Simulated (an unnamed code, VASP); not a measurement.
Two plane-wave programs on Hf

```xyz
1
Lattice="0.0000 2.2353 2.2353 2.2353 0.0000 2.2353 2.2353 2.2353 0.0000" Properties=species:S:1:pos:R:3 pbc="T T T"
Hf    0.0000    0.0000    0.0000
```

Alike in both runs: task relaxation of cell and atoms; functional PBEsol; k mesh 16 × 16 × 16; occupations gaussian, width 0.1 eV; no spin polarisation.

```csv
,VASP,unnamed code
version,VASP 6.6.1,unnamed code
potentials or method,"VASP PAW PBE potentials, release 64 (Hf_pv)","scalar-relativistic, plane waves, PAW"
plane-wave cutoff (eV),500,420
valence electrons in the cell,10,26
```

The unnamed code gave:

* gap on the k mesh at the Fermi level, each at its own relaxed structure (eV): none
* relaxed volume (Å³/atom): 21.55
* relaxed length of the cell vector where the two differ most in proportion (Å): 3.124

Problem. Which values does VASP return?

Solution. gap on the k mesh at the Fermi level, each at its own relaxed structure (eV): none; relaxed volume (Å³/atom): 21.47; relaxed length of the cell vector where the two differ most in proportion (Å): 3.120.

VASP's potentials were made for PBE, not for PBEsol. A gap of «none» marks a metal or a gap that the smearing closes. VASP's potentials hold 10 valence electrons a cell and the unnamed code's 26, so a difference there can come from the potentials and not from the codes.

Spin-orbit coupling is off throughout.

Time and hardware:

|  | VASP | unnamed code |
| --- | --- | --- |
| wall time | not given | 5.9 s |
| run on | 1 core | 2 threads |
| processor | Intel Xeon 8259CL | Intel Xeon Platinum 8488C (Sapphire Rapids) |
| launch command | `mpirun -np 1 vasp_std > vasp.out` | `dft run input.yaml --threads 2 --pin off --max-ram 5120MiB --backend cpu --events-out ev --progress --plain --runs-dir out` |

Each run was timed once on a host shared with other jobs, which can slow it. The unnamed code's time covers its whole relaxation, of 5 steps. The unnamed code was a development build.
